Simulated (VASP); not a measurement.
The system is Se.

```
Se
1.0
     6.06459    0.00000    0.00000
    -3.03230    5.25209    0.00000
     0.00000    0.00000    5.06615
Se
6
Cartesian
  0.0000 0.0000 0.0000
  3.0323 0.0000 2.5331
  1.5161 2.6260 2.5331
  -1.5161 2.6260 2.5331
  0.0000 3.5014 0.0000
  3.0323 1.7507 0.0000
```

This isn't the form of Se at room conditions, which is trigonal, of chains.

| Quantity | Value |
| --- | --- |
| Program | VASP 6.6.1 |
| Task | relaxation of cell and atoms |
| Functional | PBE |
| Potentials or basis | VASP PAW PBE potentials, release 64 (Se) |
| Cutoff | 500 eV |
| k mesh | 3 × 3 × 4 |
| Occupations | gaussian, width 0.1 eV |
| Spin | no spin polarisation |

At the start: pressure -7.0 GPa; volume 26.89 Å³/atom.

Problem. Where does the relaxation end?

Solution. Over 7 steps the energy falls by 157.4 meV/atom and the volume is 23.27 Å³/atom (-13.5 %); space group P6/mmm (No. 191, to 0.1 Å) before and after.

The path:
| step | energy change (eV) | largest force (eV/Å) | pressure (GPa) | volume (Å³) |
| --- | --- | --- | --- | --- |
| 1 | 0.0000 | 0.0000 | -6.96 | 161.37 |
| 2 | -0.7753 | 0.0000 | 0.08 | 135.53 |
| 3 | -0.7779 | 0.0000 | 0.62 | 134.37 |
| 4 | -0.8533 | 0.0000 | 0.62 | 134.63 |
| 5 | -0.9208 | 0.0000 | 1.83 | 134.82 |
| 6 | -0.9347 | 0.0000 | -1.07 | 142.84 |
| 7 | -0.9441 | 0.0000 | 0.00 | 139.60 |

Final structure:
```
Se
1.0
     6.12354    0.00000    0.00000
    -3.06177    5.30314    0.00000
     0.00000    0.00000    4.29885
Se
6
Direct
  0.00000 0.00000 0.00000
  0.50000 0.00000 0.50000
  0.50000 0.50000 0.50000
  0.00000 0.50000 0.50000
  0.33333 0.66667 0.00000
  0.66667 0.33333 0.00000
```

Caveat: the k points lie up to 0.39 Å⁻¹ apart in the final cell, too coarse for converged energies and pressures of a metal; a cell axis changed by over 15 % at a fixed basis, so the end point is rough.

The PBE cell relaxation behind this (6 atoms in its input) took 8.1 min of wall time on one MPI rank of Intel Xeon 8259CL. Launch command: `mpirun -np 1 vasp_std > vasp.out`. The host was shared with other jobs.
